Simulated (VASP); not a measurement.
Mg2SO:

```
CELL_PARAMETERS angstrom
1.66996 0.96415 5.49749
-1.66996 0.96415 5.49749
0.00000 -1.92831 5.49749
ATOMIC_POSITIONS crystal
O 0.00000 0.00000 0.00000
S 0.50000 0.50000 0.50000
Mg 0.26166 0.26166 0.26166
Mg 0.73834 0.73834 0.73834
```

Base run:

| Quantity | Value |
| --- | --- |
| Program | VASP 6.6.1 |
| Functional | PBEsol |
| Potentials or basis | VASP PAW PBE potentials, release 64 (O, S, Mg) |
| Cutoff | 600 eV |
| k mesh | 6 × 6 × 6 |
| Occupations | fermi-dirac, width 0.5 eV |
| Spin | no spin polarisation |

Its results: band gap on the k mesh 1.00 eV; pressure -0.3 GPa; largest force 0.199 eV/Å.

Task: The run is repeated on the same cell with these changes: occupations from fermi-dirac, width 0.5 eV to gaussian, width 0.01 eV. What comes out?

Result: Band gap on the k mesh 0.85 eV; pressure -0.7 GPa; largest force 0.022 eV/Å.

Caveats: the PAW data sets were made with another functional, which shifts forces and pressure a little; the smearing spreads over this small gap (at least some runs); so wide a smearing shifts energies and pressures (at least some runs).

Cost: of two timed runs behind this (PBEsol single point; inputs of 4 atoms), the shorter needed 2.6 min of wall time and the longer 2.8 min, on one MPI rank of Intel Xeon (Emerald Rapids) or Intel Xeon 8481C. Launch command: `mpirun -np 1 vasp_std > vasp.out`. The hosts were shared with other jobs, which can slow a run.
